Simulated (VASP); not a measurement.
# Sn3Te: single point with PBE

The system is Sn3Te.

```
CELL_PARAMETERS angstrom
-2.34603 2.34603 5.62469
2.34603 -2.34603 5.62469
2.34603 2.34603 -5.62469
ATOMIC_POSITIONS crystal
Te 0.00000 0.00000 0.00000
Sn 0.50000 0.50000 0.00000
Sn 0.25000 0.75000 0.50000
Sn 0.75000 0.25000 0.50000
```

| Quantity | Value |
| --- | --- |
| Program | VASP 6.6.1 |
| Task | single point |
| Functional | PBE |
| Potentials or basis | VASP PAW PBE potentials, release 64 (Te, Sn_d) |
| Cutoff | 520 eV |
| k mesh | 8 × 8 × 8 |
| Occupations | fermi-dirac, width 0.05 eV |
| Spin | no spin polarisation |

```yaml
Pressure: -2.6 GPa
Band_gap_on_the_k_mesh: zero (bands 24 and 25 overlap by 0.74 eV)
```

Stress tensor (GPa, compression positive):
```
-2.73  0.00  0.00
 0.00 -2.73  0.00
 0.00  0.00 -2.43
```

Levels at points of the mesh, in eV from the Fermi level:
```csv
k point,band 22,band 23,band 24,band 25,band 26,band 27
"(0.00, 0.00, 0.00)",-2.89,-1.49,-1.49,-0.28,0.51,2.53
"(0.50, 0.00, 0.00)",-1.79,-0.91,-0.55,0.67,0.96,1.02
"(0.50, 0.50, 0.00)",-3.10,-2.34,-1.45,-0.37,2.39,2.49
"(0.50, 0.50, 0.50)",-1.09,-0.15,-0.15,0.45,1.45,1.95
```

Run time: 4.7 min on 1 thread of AMD EPYC 9R45 96-Core Processor (Zen 5), with other jobs on the host, peak memory 0.43 GiB.

Caveat: semilocal functionals underestimate gaps, and a narrow one can read as zero; spin-orbit coupling is left out, which moves the levels of the heavy elements.
